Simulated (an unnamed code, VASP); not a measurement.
**CO2: VASP beside the unnamed code**

```
C O
1.0
     5.10222    0.00000    0.00000
     0.00000    5.10222    0.00000
     0.00000    0.00000    5.10222
C O
4 8
Direct
  0.00000 0.00000 0.00000
  0.50000 0.00000 0.50000
  0.50000 0.50000 0.00000
  0.00000 0.50000 0.50000
  0.13164 0.13164 0.13164
  0.36836 0.86836 0.63164
  0.63164 0.36836 0.86836
  0.86836 0.63164 0.36836
  0.86836 0.86836 0.86836
  0.63164 0.13164 0.36836
  0.36836 0.63164 0.13164
  0.13164 0.36836 0.63164
```

Alike in both runs: task single point; functional PBEsol; k mesh 6 × 6 × 6; occupations gaussian, width 0.02 eV; no spin polarisation.

|  | VASP | unnamed code |
| --- | --- | --- |
| version | VASP 6.6.1 | unnamed code |
| potentials or method | VASP PAW PBE potentials, release 64 (C, O) | scalar-relativistic, plane waves, PAW |
| plane-wave cutoff (eV) | 520 | 420 |
| valence electrons in the cell | 64 | 64 |

|  | VASP | unnamed code | unnamed code less VASP |
| --- | --- | --- | --- |
| gap on the k mesh at the Fermi level (eV) | 7.08 | 7.11 | +0.034 |
| least direct gap on the mesh (eV) | 7.08 | 7.11 | +0.034 |
| pressure (GPa) | 8.1 | 5.9 | -2.24 |
| rms of the force components (eV/Å) | 0.339 | 0.000 | -0.3385 |

VASP's potentials were made for PBE, not for PBEsol. Atom by atom the forces differ by 0.338 eV/Å (rms over components). One of these differences is far larger than is usual between the two programs; its cause wasn't traced.

Noted on VASP's run: the standard files for N, O and F lose accuracy on very short bonds.

Run times:

|  | VASP | unnamed code |
| --- | --- | --- |
| wall time | not given | 6.7 s |
| run on | 1 core | 4 threads |
| processor | virtual AMD Turin | Intel Xeon Platinum 8259CL (Skylake/Cascade Lake) |
| launch command | `mpirun -np 1 vasp_std > vasp.out` | `dft run input.yaml --threads 4 --pin off --max-ram 10240MiB --backend cpu --events-out ev --progress --plain --runs-dir out` |

Each run was timed once on a shared host, so it is rough. A time includes anything else that the run computed. The unnamed code was a development build. These times show the scale of the cost.
